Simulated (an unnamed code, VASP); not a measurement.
## One calculation of ScGaSe, two programs

```
Sc Ga Se
1.0
     4.27681    0.00000    0.00000
    -2.13841    3.70383    0.00000
     0.00000    0.00000    4.58973
Sc Ga Se
1 1 1
Cartesian
  2.1384 1.2346 0.0000
  0.0000 0.0000 2.2949
  0.0000 2.4692 2.2949
```

Change from the starting cell: species swapped into the CaGaSi type (P-6m2, No. 187).

Alike in both runs: task relaxation of cell and atoms; functional PBE; k mesh 12 × 12 × 10; occupations gaussian, width 0.1 eV; no spin polarisation.

```csv
,VASP,unnamed code
version,VASP 6.6.1,unnamed code
potentials or method,"VASP PAW PBE potentials, release 64 (Sc_sv, Ga_d, Se), cutoff 600 eV","scalar-relativistic, plane waves, PAW"
valence electrons in the cell,30,40
```

|  | VASP | unnamed code | unnamed code less VASP |
| --- | --- | --- | --- |
| gap on the k mesh at the Fermi level, each at its own relaxed structure (eV) | none | none | - |
| relaxed volume (Å³/atom) | 20.50 | 20.44 | -0.061 |
| relaxed cell length with the largest relative difference (Å) | 4.578 | 4.573 | -0.0051 |

A gap of «none» marks a metal or a gap that the smearing closes. VASP's potentials hold 30 valence electrons a cell and the unnamed code's 40, so a difference there can come from the potentials and not from the codes.

Noted on VASP's run: the volume moved by over 15 %.

Run times:

|  | VASP | unnamed code |
| --- | --- | --- |
| wall time | not given | 9.1 min |
| run on | 1 core | 1 thread |
| processor | AMD EPYC 9R45 (Zen 5) | Intel Xeon at 2.5 GHz (Skylake/Cascade Lake) |
| launch command | `mpirun -np 1 vasp_std > vasp.out` | `dft run input.yaml --threads 1 --pin off --max-ram 2560MiB --backend cpu --events-out ev --progress --plain --runs-dir out` |

Each run was timed once on a host shared with other jobs, which can slow it. The unnamed code's time covers its whole relaxation, of 10 steps. The unnamed code was a development build.
